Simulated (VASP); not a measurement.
Input of a VASP 6.6.1 run:

Contents of INCAR:

```
ALGO = Normal
EDIFF = 1E-6
ENCUT = 500
GGA = PE
GGA_COMPAT = False
ISIF = 2
ISMEAR = -1
IVDW = 12
LASPH = True
LCHARG = False
LREAL = False
LWAVE = False
NBANDS = 15
NELM = 120
PREC = Accurate
SIGMA = 0.05
```

Contents of KPOINTS:

```
k-points
0
Gamma
  6 6 6
```

Contents of POSCAR:

```
CsBr
1.0
    0.0000000000      3.6386243254      3.6386243254
    3.6386243254      0.0000000000      3.6386243254
    3.6386243254      3.6386243254      0.0000000000
Cs Br
1 1
Direct
    0.0000000000      0.0000000000      0.0000000000
    0.5000000000      0.5000000000      0.5000000000
```

Potentials or basis: VASP PAW PBE potentials, release 64 (Cs_sv, Br).

Command:

```console
$ cat potpaw_PBE.64/Cs_sv/POTCAR potpaw_PBE.64/Br/POTCAR > POTCAR
$ mpirun -np 1 vasp_std > vasp.out
```

Question: Estimate the pressure.

Answer: 0.0 GPa.

Question: Estimate the band gap on the k mesh.

Answer: 4.38 eV, direct.

Question: Predict the dispersion energy per atom.

Answer: -0.175 eV.

Caveat: three body term missing; spin-orbit coupling is left out, which moves the levels of the heavy elements. Expect the measured gap to be larger: semilocal functionals such as PBE lack the derivative discontinuity.

The PBE+D3(BJ) single point behind this (2 atoms in its input) took 55 s of wall time on one MPI rank of Intel Xeon 8259CL. The host was shared with other jobs, which can slow a run.
